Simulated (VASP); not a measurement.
TaN: single point with r2SCAN

The system is TaN.

```
Ta N
1.0
     0.00000    2.19827    2.19827
     2.19827    0.00000    2.19827
     2.19827    2.19827    0.00000
Ta N
1 1
Direct
  0.50000 0.50000 0.50000
  0.00000 0.00000 0.00000
```

* Program: VASP 6.6.1
* Task: single point
* Functional: r2SCAN
* Potentials or basis: VASP PAW PBE potentials, release 64 (Ta_pv, N)
* Cutoff: 520 eV
* k mesh: 24 × 24 × 24
* Occupations: gaussian, width 0.15 eV
* Spin: no spin polarisation

```json
{"Pressure": "1.9 GPa", "Band gap on the k mesh": "zero (bands 8 and 9 overlap by 4.10 eV)"}
```

Levels at points of the mesh, in eV from the Fermi level:
| k point | band 4 | band 5 | band 6 | band 7 | band 8 | band 9 | band 10 | band 11 | band 12 | band 13 |
| --- | --- | --- | --- | --- | --- | --- | --- | --- | --- | --- |
| (0.00, 0.00, 0.00) | -20.03 | -4.15 | -4.15 | -4.15 | -2.17 | -2.17 | -2.17 | 0.13 | 0.13 | 1.78 |
| (0.50, 0.00, 0.00) | -17.01 | -10.84 | -8.01 | -8.01 | 1.92 | 1.92 | 2.07 | 4.09 | 7.83 | 7.83 |
| (0.50, 0.50, 0.00) | -18.80 | -7.09 | -5.63 | -5.01 | -5.01 | 2.21 | 3.55 | 3.55 | 4.72 | 7.39 |

Run time: 3.2 min on 1 thread of AMD EPYC 9R45 96-Core Processor (Zen 5), on a shared host, peak memory 0.22 GiB.

Caveat: the PAW data sets were made with another functional, which shifts forces and pressure a little; spin-orbit coupling is left out, which moves the levels of the heavy elements.
